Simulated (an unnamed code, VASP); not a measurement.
# One calculation of ZrC, two programs

INCAR

```
  PREC = Accurate
  ENCUT = 520
  EDIFF = 1E-6
  ISMEAR = 0
  SIGMA = 0.1
  LREAL = False
  LASPH = True
  NELM = 60
  ALGO = Normal
  ISIF = 2
  LWAVE = False
  LCHARG = False
  GGA = PE
  NBANDS = 24
```

The input KPOINTS:

```
regular mesh
0
Gamma
  12 12 8
```

POSCAR

```
ZrC
1.0
    3.3351438509      0.0000000000      0.0000000000
   -1.6675719255      2.8883193002      0.0000000000
    0.0000000000      0.0000000000      5.2815360147
Zr C
2 2
Direct
    0.3333333300      0.6666666700      0.2435340654
    0.6666666700      0.3333333300      0.7536947249
    0.0000000000      0.0000000000      0.0072738473
    0.0000000000      0.0000000000      0.4954973623
```

Input for the unnamed code:

```yaml
crystal:
  lattice:
    - [3.3351438509, 0.0, 0.0]
    - [-1.6675719255, 2.8883193002, 0.0]
    - [0.0, 0.0, 5.2815360147]
  atoms:
    - { symbol: Zr, position: [0.33333333, 0.66666667, 0.2435340654] }
    - { symbol: Zr, position: [0.66666667, 0.33333333, 0.7536947249] }
    - { symbol: C, position: [0.0, 0.0, 0.0072738473] }
    - { symbol: C, position: [0.0, 0.0, 0.4954973623] }
basis:
  ecutwfc: 420
kpoints:
  mp_grid: { grid: [12, 12, 8] }
hamiltonian:
  xc: pbe
scf:
  occupations: { method: gaussian, width: 0.1 }
output:
  forces: true
  stress: true
  eigenvalues: true
```

Alike in both runs: task single point; functional PBE; k mesh 12 × 12 × 8; occupations gaussian, width 0.1 eV; no spin polarisation.

```csv
,VASP,unnamed code
version,VASP 6.6.1,unnamed code
potentials or method,"VASP PAW PBE potentials, release 64 (Zr_sv, C)","scalar-relativistic, plane waves, PAW"
plane-wave cutoff (eV),520,420
valence electrons in the cell,32,32
```

|  | VASP | unnamed code | unnamed code less VASP |
| --- | --- | --- | --- |
| gap on the k mesh at the Fermi level (eV) | none | none | - |
| pressure (GPa) | 6.2 | 6.0 | -0.25 |
| traceless stress, the component that is largest in VASP (GPa) | -1.59 | -1.58 | +0.009 |
| rms of the force components (eV/Å) | 0.420 | 0.420 | -0.0005 |

Atom by atom the forces differ by 0.000 eV/Å (rms over components). A gap of «none» marks a metal or a gap that the smearing closes.
